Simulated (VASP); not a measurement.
## Te: relaxation of cell and atoms with r2SCAN

Te:

```
CELL_PARAMETERS angstrom
3.06000 0.00000 0.00000
0.00000 3.06000 0.00000
0.00000 0.00000 3.06000
ATOMIC_POSITIONS crystal
Te 0.00000 0.00000 0.00000
```

This isn't the form of Te at room conditions, which is trigonal, of chains.

- Program: VASP 6.6.1
- Task: relaxation of cell and atoms
- Functional: r2SCAN
- Potentials or basis: VASP PAW PBE potentials, release 64 (Te)
- Cutoff: 550 eV
- k mesh: 7 × 7 × 7
- Occupations: methfessel-paxton, width 0.05 eV
- Spin: no spin polarisation
- Dipole correction: no
- Further INCAR settings: ALGO = Normal; EDIFF = 1e-07; IBRION = 2; EDIFFG = -0.01; NSW = 60; ISIF = 3

```json
{
 "Relaxed volume": "32.17 Å³/atom",
 "Relaxed cell": "a = 3.180 Å, b = 3.180 Å, c = 3.180 Å, α = 90.00°, β = 90.00°, γ = 90.00°",
 "Space group after relaxing (to 0.1 Å)": "Pm-3m (No. 221)",
 "Energy gained by relaxing": "84.4 meV/atom",
 "Ionic steps": "16",
 "Pressure after relaxing": "0.0 GPa",
 "Band gap on the k mesh": "zero (bands 3 and 4 overlap by 5.65 eV)"
}
```

Step by step:
```
step  energy change (eV)  largest force (eV/Å)  pressure (GPa)  volume (Å³)
   1              0.0000                0.0000            8.57        28.65
   2             -0.0360                0.0000           -4.26        35.49
   3             -0.0844                0.0000           -0.05        32.22
   4             -0.0844                0.0000            0.08        32.15
   5             -0.0844                0.0000            0.08        32.15
   6             -0.0844                0.0000            0.07        32.15
   7             -0.0844                0.0000            0.07        32.15
   8             -0.0844                0.0000            0.07        32.15
   9             -0.0844                0.0000            0.07        32.15
  10             -0.0844                0.0000            0.07        32.15
  11             -0.0844                0.0000            0.07        32.15
  12             -0.0844                0.0000            0.07        32.15
  13             -0.0844                0.0000            0.07        32.15
  14             -0.0844                0.0000            0.07        32.15
  15             -0.0844                0.0000            0.06        32.16
  16             -0.0844                0.0000            0.04        32.17
```

Final structure:
```
CELL_PARAMETERS angstrom
3.18032 0.00000 0.00000
0.00000 3.18032 0.00000
0.00000 0.00000 3.18032
ATOMIC_POSITIONS crystal
Te 0.00000 0.00000 0.00000
```

Levels at points of the mesh, in eV from the Fermi level:
```csv
k point,band 1,band 2,band 3,band 4,band 5,band 6
"(0.00, 0.00, 0.00)",-14.38,1.23,1.23,1.23,6.32,6.32
```

It took 98 s on 1 thread of Intel(R) Xeon(R) Processor (Emerald Rapids), on a shared host, peak memory 0.15 GiB.

Caveat: the PAW data sets were made with another functional, which shifts forces and pressure a little; spin-orbit coupling is left out, which moves the levels of the heavy elements.
